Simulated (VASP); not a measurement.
Set up this calculation in VASP 6.6.1, as the native input.

```yaml
Task: single point
Functional: PBE
Potentials_or_basis: VASP PAW PBE potentials, release 64 (Pa, S)
Cutoff: 520 eV
k_mesh: 10 × 10 × 10
Occupations: gaussian, width 0.05 eV
Spin: collinear spin
Starting_moments: "[0.95, 0.0, 0.0] μB"
Dipole_correction: no
Further_INCAR_settings: ALGO = Normal; EDIFF = 1e-06; NBANDS = 24
```

The structure of PaS2 lies in POSCAR:

```
PaS2
1.0
    0.0000000000      3.2584940246      3.2584940246
    3.2584940246      0.0000000000      3.2584940246
    3.2584940246      3.2584940246      0.0000000000
Pa S
1 2
Direct
    0.0000000000      0.0000000000      0.0000000000
    0.2500000000      0.2500000000      0.2500000000
    0.7500000000      0.7500000000      0.7500000000
```

One way to write it, as run:

INCAR

```
SYSTEM = PaS2
  PREC = Accurate
  ENCUT = 520
  EDIFF = 1E-6
  ISMEAR = 0
  SIGMA = 0.05
  LREAL = .False.
  LASPH = .True.
  NELM = 150
  ALGO = Normal
  ISIF = 2
  LWAVE = .False.
  LCHARG = .True.
  ISPIN = 2
  MAGMOM = 0.95 0 0
  LORBIT = 11
  LMAXMIX = 6
  GGA = PE
  LELF = .True.
  LVHAR = .True.
  NBANDS = 24
```

KPOINTS

```
Automatic mesh
0
Gamma
  10 10 10
  0 0 0
```

Potentials or basis: VASP PAW PBE potentials, release 64 (Pa, S).

Command:

```bash
$ cat potpaw_PBE.64/Pa/POTCAR potpaw_PBE.64/S/POTCAR > POTCAR
$ mpirun -np 1 vasp_std > vasp.out
```

Results of the run:

```
Pressure                                              : -0.7 GPa
Band gap on the k mesh                                : zero (filled and empty bands overlap)
Net moment                                            : 1.00 μB per cell
Site moments                                          : Pa +0.94; S -0.04 μB
Valence electrons inside the program's atomic spheres : Pa 10.51; S 3.78
```

Caveat: spin-orbit coupling is left out, which moves the levels of the heavy elements.

It took 3.5 min on 1 thread of Intel(R) Xeon(R) Platinum 8375C CPU @ 2.90GHz (Ice Lake), on a shared host, peak memory 0.33 GiB.
